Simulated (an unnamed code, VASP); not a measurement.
# One calculation of Zr6N7, two programs

```
Zr N
1.0
     6.44759    0.00000    0.00000
     0.00000    6.44759    0.00000
     0.00000    0.00000   22.55914
Zr N
12 14
Direct
  0.25000 0.25000 0.35462
  0.25000 0.75000 0.35462
  0.75000 0.25000 0.35462
  0.75000 0.75000 0.35462
  0.50117 0.49883 0.45428
  0.50117 0.00119 0.45428
  0.99881 0.49883 0.45428
  0.99881 0.00119 0.45428
  0.75000 0.75001 0.54942
  0.74999 0.25000 0.55275
  0.25000 0.74999 0.54943
  0.24998 0.25000 0.54942
  0.50000 0.50000 0.35462
  0.50000 0.00000 0.35462
  0.00000 0.50000 0.35462
  0.00000 0.00000 0.35462
  0.74999 0.75001 0.45255
  0.74999 0.25001 0.45015
  0.25000 0.75000 0.45197
  0.25000 0.25001 0.45255
  0.00198 0.99800 0.55769
  0.00198 0.50200 0.55769
  0.49800 0.99802 0.55769
  0.49799 0.50199 0.55769
  0.74936 0.25058 0.70475
  0.74967 0.25028 0.65512
```

Alike in both runs: task single point; functional PBE; dispersion D3(BJ); k mesh 3 × 3 × 1; occupations gaussian, width 0.1 eV; no spin polarisation.

|  | VASP | unnamed code |
| --- | --- | --- |
| version | VASP 6.6.1 | unnamed code |
| potentials or method | VASP PAW PBE potentials, release 64 (Zr_sv, N) | scalar-relativistic, plane waves, PAW |
| plane-wave cutoff (eV) | 520 | 420 |
| valence electrons in the cell | 214 | 214 |

The unnamed code gave:

| Quantity | Value |
| --- | --- |
| gap on the k mesh at the Fermi level (eV) | 0.07 |
| least direct gap on the mesh (eV) | 0.16 |
| rms of the force components (eV/Å) | 0.408 |

Task: Estimate VASP's values.

Result: gap on the k mesh at the Fermi level (eV): 0.06; least direct gap on the mesh (eV): 0.16; rms of the force components (eV/Å): 0.462.

The unnamed code's warnings: vacuum density over bound.

Noted on VASP's run: the standard files for N, O and F lose accuracy on very short bonds.

Time and hardware:

- unnamed code: 30 s of wall time on 4 threads of an Arm Neoverse V2, started by `dft run input.yaml --threads 4 --pin off --max-ram 10240MiB --backend cpu --events-out ev --progress --plain --runs-dir out`.

Each time is that of a single run on a shared host, so it is rough. A time includes anything else that the run computed. The unnamed code was a development build.
